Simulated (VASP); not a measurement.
# BAs (F-43m) in VASP: single point with LDA

Aim: the single point of BAs with LDA.

All numbers are computed with VASP 6.6.1; they aren't measurements. Logs are shortened: lines on timing, memory, paths and dates and some standing lists are left out, and cuts for length are marked.

## Step 1: The cell of the first run

It takes space group F-43m (No. 216, cubic). The conventional cell has a = 4.733 Å, b = 4.733 Å, c = 4.733 Å, α = 90.00°, β = 90.00°, γ = 90.00°. Within 2.7 Å of B (site symmetry -43m) lie 4 As at 2.05 Å. As (site symmetry -43m) has 4 B at 2.05 Å within 2.7 Å.

## Step 2: Single point, LDA

File INCAR:

```
ALGO = Normal
EDIFF = 1E-6
ENCUT = 560
GGA_COMPAT = F
ISIF = 2
ISMEAR = 0
LASPH = T
LCHARG = T
LELF = T
LREAL = F
LVHAR = T
LWAVE = F
NBANDS = 16
NELM = 120
PREC = Accurate
SIGMA = 0.01
```

File KPOINTS:

```
k-points
0
Gamma
  6 6 6
```

File POSCAR:

```
BAs
1.0
    0.0000000000      2.3663118548      2.3663118548
    2.3663118548      0.0000000000      2.3663118548
    2.3663118548      2.3663118548      0.0000000000
B As
1 1
Direct
    0.0000000000      0.0000000000      0.0000000000
    0.2500000000      0.2500000000      0.2500000000
```

Potentials or basis: VASP PAW LDA potentials, release 64 (B, As_d).

Started as:

```bash
> cat potpaw_LDA.64/B/POTCAR potpaw_LDA.64/As_d/POTCAR > POTCAR
> mpirun -np 1 vasp_std > vasp.out
```

OUTCAR:

```text
EDIFF = 1E-6
   ENCUT = 560
   ISIF = 2
   ISMEAR = 0
   LASPH = T
   LREAL = F
   NELM = 120
   PREC = Accurate

 ion  position               nearest neighbor table
   1  0.000  0.000  0.000-   2 2.05   2 2.05   2 2.05   2 2.05
   2  0.250  0.250  0.250-   1 2.05   1 2.05   1 2.05   1 2.05

  LATTYP: Found a face centered cubic cell.
 ALAT       =     4.7326237096

  Lattice vectors:

 A1 = (   0.0000000000,   2.3663118548,   2.3663118548)
 A2 = (   2.3663118548,   0.0000000000,   2.3663118548)
 A3 = (   2.3663118548,   2.3663118548,   0.0000000000)

Analysis of symmetry for initial positions (statically):
=====================================================================
 Subroutine PRICEL returns:
 Original cell was already a primitive cell.

 Routine SETGRP: Setting up the symmetry group for a
 face centered cubic supercell.

 Subroutine GETGRP returns: Found 24 space group operations
 (whereof 24 operations were pure point group operations)
 out of a pool of 48 trial point group operations.

The static configuration has the point symmetry T_d .

Analysis of symmetry for dynamics (positions and initial velocities):
=====================================================================
 Subroutine PRICEL returns:
 Original cell was already a primitive cell.

 Routine SETGRP: Setting up the symmetry group for a
 face centered cubic supercell.

 Subroutine GETGRP returns: Found 24 space group operations
 (whereof 24 operations were pure point group operations)
 out of a pool of 48 trial point group operations.

The dynamic configuration has the point symmetry T_d .

 Subroutine INISYM returns: Found 24 space group operations
 (whereof 24 operations are pure point group operations),
 and found     1 'primitive' translations

----------------------------------------------------------------------------------------

                                     Primitive cell

  volume of cell :      26.5000

  direct lattice vectors                    reciprocal lattice vectors
     0.000000000  2.366311855  2.366311855    -0.211299284  0.211299284  0.211299284
     2.366311855  0.000000000  2.366311855     0.211299284 -0.211299284  0.211299284
     2.366311855  2.366311855  0.000000000     0.211299284  0.211299284 -0.211299284

  length of vectors
     3.346470318  3.346470318  3.346470318     0.365981095  0.365981095  0.365981095

  position of ions in fractional coordinates (direct lattice)
     0.000000000  0.000000000  0.000000000
     0.250000000  0.250000000  0.250000000

  ion indices of the primitive-cell ions
   primitive index   ion index
                 1           1
                 2           2

----------------------------------------------------------------------------------------

 KPOINTS: k-points

Automatic generation of k-mesh.
 Grid dimensions read from file:
 generate k-points for:    6    6    6

 Generating k-lattice:

  Cartesian coordinates                     Fractional coordinates (reciprocal lattice)
    -0.035216547  0.035216547  0.035216547     0.166666667  0.000000000  0.000000000
     0.035216547 -0.035216547  0.035216547     0.000000000  0.166666667  0.000000000
     0.035216547  0.035216547 -0.035216547     0.000000000  0.000000000  0.166666667

  Length of vectors
     0.060996849  0.060996849  0.060996849

  Shift w.r.t. Gamma in fractional coordinates (k-lattice)
     0.000000000  0.000000000  0.000000000

 Subroutine IBZKPT returns following result:
 ===========================================

 Found     16 irreducible k-points:

 Following reciprocal coordinates:
            Coordinates               Weight
  0.000000  0.000000  0.000000      1.000000
  0.166667  0.000000  0.000000      8.000000
  0.333333  0.000000  0.000000      8.000000
  0.500000  0.000000  0.000000      4.000000
  0.166667  0.166667  0.000000      6.000000
  0.333333  0.166667  0.000000     24.000000
[... 8 lines left out ...]
 -0.333333  0.333333  0.166667     24.000000
 -0.333333  0.500000  0.166667     12.000000
   k-points           NKPTS =     16   k-points in BZ     NKDIM =     16   number of bands    NBANDS=     16
   number of dos      NEDOS =    301   number of ions     NIONS =      2
   total plane-waves  NPLWV =  21952
   dimension x,y,z NGX =    28 NGY =   28 NGZ =   28
   dimension x,y,z NGXF=    56 NGYF=   56 NGZF=   56
   ions per type =               1   1
   NGX,Y,Z   is equivalent  to a cutoff of  13.91, 13.91, 13.91 a.u.
   NGXF,Y,Z  is equivalent  to a cutoff of  27.82, 27.82, 27.82 a.u.
 SYSTEM =  unknown system
   PREC   = accura    normal or accurate (medium, high low for compatibility)
   ISTART =      0    job   : 0-new  1-cont  2-samecut
   ICHARG =      2    charge: 1-file 2-atom 10-const
   ISPIN  =      1    spin polarized calculation?
   LNONCOLLINEAR =      F non collinear calculations
   LSORBIT =      F    spin-orbit coupling
   LASPH  =      T    aspherical Exc in radial PAW
   ENCUT  =  560.0 eV  41.16 Ry    6.42 a.u.   6.46  6.46  6.46*2*pi/ulx,y,z
   NELM   =    120;   NELMIN=  2; NELMDL= -5     # of ELM steps
   EDIFF  = 0.1E-05   stopping-criterion for ELM
   LREAL  =      F    real-space projection
   EDIFFG = 0.1E-04   stopping-criterion for IOM
   NSW    =      0    number of steps for IOM
   IBRION =     -1    ionic relax: 0-MD 1-quasi-New 2-CG
   NFREE  =      0    steps in history (QN), initial steepest desc. (CG)
   ISIF   =      2    stress and relaxation
   ISYM   =      2    0-nonsym 1-usesym 2-fastsym
   POTIM  = 0.5000    time-step for ionic-motion
   TEBEG  =    0.0;   TEEND  =   0.0 temperature during run
   PSTRESS=    0.0 pullay stress
   NELECT =      18.0000    total number of electrons
   NUPDOWN=      -1.0000    fix difference up-down
   EMIN   =  10.00;   EMAX   =-10.00  energy-range for DOS
   EFERMI =   0.00;   METHOD = LEGACY
   ISMEAR =     0;   SIGMA  =   0.01  broadening in eV -4-tet -1-fermi 0-gaus
   EFERMI_NEDOS =   21; number of points for ismear=-14 and -15
   IALGO  =     38    algorithm
   IMIX   =      4    mixing-type and parameters
     AMIX     =   0.40;   BMIX     =  1.00
     AMIX_MAG =   1.60;   BMIX_MAG =  1.00
  volume/ion in A,a.u.               =      13.25        89.42
  Fermi-wavevector in a.u.,A,eV,Ry     =   1.439076  2.719459 28.176840  2.070939
  Thomas-Fermi vector in A             =   2.557972
   LORBIT       =      0    0 simple, 1 ext, 2 COOP (PROOUT), +10 PAW based schemes
   GGA     = CA    functional components
   LHFCALC =     F    Hartree Fock is set to
   AEXX    =    0.0000 exact exchange contribution
   IVDW    =     0    specifies the selected vdW correction
   LEPSILON=     F    determine dielectric tensor
   LRPA    =     F    only Hartree local field effects (RPA)
 non-spin polarized calculation
 Gauss-broadening in eV      SIGMA  =   0.01
  energy-cutoff  :      560.00
  volume of cell :       26.50
 maximum number of plane-waves:       821
 NGX is ok and might be reduce to    28

 number of electron      18.0000004 magnetization

 Free energy of the ion-electron system (eV)
  ---------------------------------------------------
  ext. energy  EPLUGINS =         0.00000000
  ---------------------------------------------------
  free energy    TOTEN  =       -12.92340038 eV

  energy without entropy =      -12.92340038  energy(sigma->0) =      -12.92340038

 E-fermi :   5.2556     XC(G=0): -11.5702

 val. band max:        5.0948669820   @ k =   0.0000   0.0000   0.0000
 cond. band min:       6.3005027499   @ k =   0.3333   0.3333   0.0000
 fundamental gap:      1.2056357679
 Fermi energy:         5.2556291024

 k-point     1 :       0.0000    0.0000    0.0000
  band No.  band energies     occupation
      1     -30.8230      2.00000
      2     -30.8230      2.00000
      3     -30.8230      2.00000
      4     -30.7961      2.00000
      5     -30.7961      2.00000
      6     -10.5409      2.00000
[... 8 lines left out ...]
     15      18.4723      0.00000
     16      18.4723      0.00000

 k-point     2 :       0.1667    0.0000    0.0000
  band No.  band energies     occupation
      1     -30.8221      2.00000
      2     -30.8208      2.00000
      3     -30.8208      2.00000
      4     -30.7959      2.00000
      5     -30.7959      2.00000
      6     -10.0777      2.00000
[... 8 lines left out ...]
     15      16.5781      0.00000
     16      16.5781      0.00000

 k-point     3 :       0.3333    0.0000    0.0000
  band No.  band energies     occupation
      1     -30.8202      2.00000
      2     -30.8174      2.00000
      3     -30.8174      2.00000
      4     -30.7946      2.00000
      5     -30.7946      2.00000
      6      -8.7785      2.00000
[... 8 lines left out ...]
     15      17.3332      0.00000
     16      17.3332      0.00000

 k-point     4 :       0.5000    0.0000    0.0000
  band No.  band energies     occupation
      1     -30.8193      2.00000
      2     -30.8163      2.00000
      3     -30.8163      2.00000
      4     -30.7934      2.00000
      5     -30.7934      2.00000
      6      -7.5828      2.00000
[... 8 lines left out ...]
     15      19.9237      0.00000
     16      19.9237      0.00000
[... 172 lines left out ...]
 k-point    14 :       0.5000    0.3333    0.1667
  band No.  band energies     occupation
      1     -30.8221      2.00000
      2     -30.8138      2.00000
      3     -30.8099      2.00000
      4     -30.7986      2.00000
      5     -30.7923      2.00000
      6      -7.6741      2.00000
[... 8 lines left out ...]
     15      19.1124      0.00000
     16      21.3512      0.00000

 k-point    15 :      -0.3333    0.3333    0.1667
  band No.  band energies     occupation
      1     -30.8188      2.00000
      2     -30.8155      2.00000
      3     -30.8079      2.00000
      4     -30.7978      2.00000
      5     -30.7931      2.00000
      6      -6.6178      2.00000
[... 8 lines left out ...]
     15      19.8339      0.00000
     16      21.5789      0.00000

 k-point    16 :      -0.3333    0.5000    0.1667
  band No.  band energies     occupation
      1     -30.8231      2.00000
      2     -30.8109      2.00000
      3     -30.8054      2.00000
      4     -30.8004      2.00000
      5     -30.7915      2.00000
      6      -6.1392      2.00000
[... 8 lines left out ...]
     15      21.0303      0.00000
     16      21.2715      0.00000

------------------------ aborting loop because EDIFF is reached ----------------------------------------

  FORCE on cell =-STRESS in cart. coord.  units (eV):
  Direction    XX          YY          ZZ          XY          YZ          ZX
  --------------------------------------------------------------------------------------
  -------------------------------------------------------------------------------------
  Total        0.1773696      0.1773696      0.1773696      0.0000000     -0.0000000      0.0000000
  in kB       10.7236800     10.7236800     10.7236800      0.0000000     -0.0000000      0.0000000
  external PRESSURE =      10.7236800 kB  Pullay stress =       0.0000000 kB

 VOLUME and BASIS-vectors are now :
 -----------------------------------------------------------------------------
  energy-cutoff  :      560.00
  volume of cell :       26.50
      direct lattice vectors                 reciprocal lattice vectors
     0.000000000  2.366311855  2.366311855    -0.211299284  0.211299284  0.211299284
     2.366311855  0.000000000  2.366311855     0.211299284 -0.211299284  0.211299284
     2.366311855  2.366311855  0.000000000     0.211299284  0.211299284 -0.211299284

 POSITION                                       TOTAL-FORCE (eV/Angst)
 -----------------------------------------------------------------------------------
      0.00000      0.00000      0.00000        -0.000000     -0.000000     -0.000000
      1.18316      1.18316      1.18316         0.000000      0.000000      0.000000
 -----------------------------------------------------------------------------------
    total drift:                                0.000001      0.000001      0.000001

  FREE ENERGIE OF THE ION-ELECTRON SYSTEM (eV)
  ---------------------------------------------------
  free  energy   TOTEN  =       -12.9234003805 eV

  energy  without entropy=      -12.9234003805  energy(sigma->0) =      -12.92340038
```

Wall time 9.3 s (1 thread of AMD EPYC 7R13 (Zen 3), shared host); peak memory 0.11 GiB.

What came out:

```
Free energy            : -12.9234 eV
Pressure               : 1.1 GPa
Band gap on the k mesh : 1.21 eV (least direct gap 3.28 eV)
```

Levels at points of the mesh, in eV from the valence-band top:
| k point | band 5 | band 6 | band 7 | band 8 | band 9 | band 10 | band 11 | band 12 | band 13 | band 14 |
| --- | --- | --- | --- | --- | --- | --- | --- | --- | --- | --- |
| (0.00, 0.00, 0.00) | -35.89 | -15.64 | 0.00 | 0.00 | 0.00 | 3.28 | 3.28 | 3.28 | 5.04 | 9.50 |
| (0.50, 0.00, 0.00) | -35.89 | -12.68 | -8.96 | -1.86 | -1.86 | 2.85 | 4.79 | 4.79 | 8.77 | 12.69 |
| (0.50, 0.50, 0.00) | -35.88 | -11.36 | -8.57 | -4.19 | -4.19 | 1.31 | 1.39 | 11.53 | 11.53 | 12.91 |

A k mesh can miss the band edges.
